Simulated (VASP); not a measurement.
Crystal: W2CN4.

```
CELL_PARAMETERS angstrom
2.95000 0.00000 0.00000
-1.47500 2.55477 0.00000
0.00000 0.00000 11.30000
ATOMIC_POSITIONS crystal
W 0.33333 0.66667 0.78000
W 0.33333 0.66667 0.22000
C 0.00000 0.00000 0.00000
N 0.00000 0.00000 0.67000
N 0.00000 0.00000 0.89100
N 0.00000 0.00000 0.10900
N 0.00000 0.00000 0.33000
```

```yaml
Program: VASP 6.6.1
Task: relaxation of cell and atoms
Functional: PBE
Potentials_or_basis: VASP PAW PBE potentials, release 64 (W_sv, C, N)
Cutoff: 600 eV
k_mesh: 5 × 5 × 1
Occupations: gaussian, width 0.15 eV
Spin: no spin polarisation
```

At the start: pressure 5.4 GPa; volume 12.17 Å³/atom.

How do energy, volume and symmetry change on relaxing?

Over 6 steps the energy falls by 169.9 meV/atom and the volume is 12.65 Å³/atom (+4.0 %); space group P-6m2 (No. 187, to 0.1 Å) before and after.

Step by step:
```
step  energy change (eV)  largest force (eV/Å)  pressure (GPa)  volume (Å³)
   1              0.0000                5.5897            5.39        85.16
   2             -0.4829                3.9310            5.14        90.26
   3             -1.1805                0.3945            1.63        88.02
   4             -1.1823                0.3569            1.59        87.91
   5             -1.1788                0.3879           -2.04        89.41
   6             -1.1890                0.0688           -0.08        88.58
```

Final structure:
```
W C N
1.0
     2.96684    0.00000    0.00000
    -1.48342    2.56936    0.00000
     0.00000    0.00000   11.61988
W C N
2 1 4
Direct
  0.33333 0.66667 0.76648
  0.33333 0.66667 0.23352
  0.00000 0.00000 0.00000
  0.00000 0.00000 0.67627
  0.00000 0.00000 0.89193
  0.00000 0.00000 0.10807
  0.00000 0.00000 0.32373
```

Caveat: the k points lie up to 0.54 Å⁻¹ apart in the final cell; this functional lacks dispersion, which binds layers or chains, so the pressure and a relaxed spacing across them are unreliable; the relaxation stopped at a loose force limit of 0.08 eV/Å, so its end isn't a converged minimum.

Timing: the PBE cell relaxation behind this (7 atoms in its input) needed 3.3 min of wall time on one MPI rank of Intel Xeon 8481C. Command: `mpirun -np 1 vasp_std > vasp.out`. The host was shared with other jobs, which can slow a run.
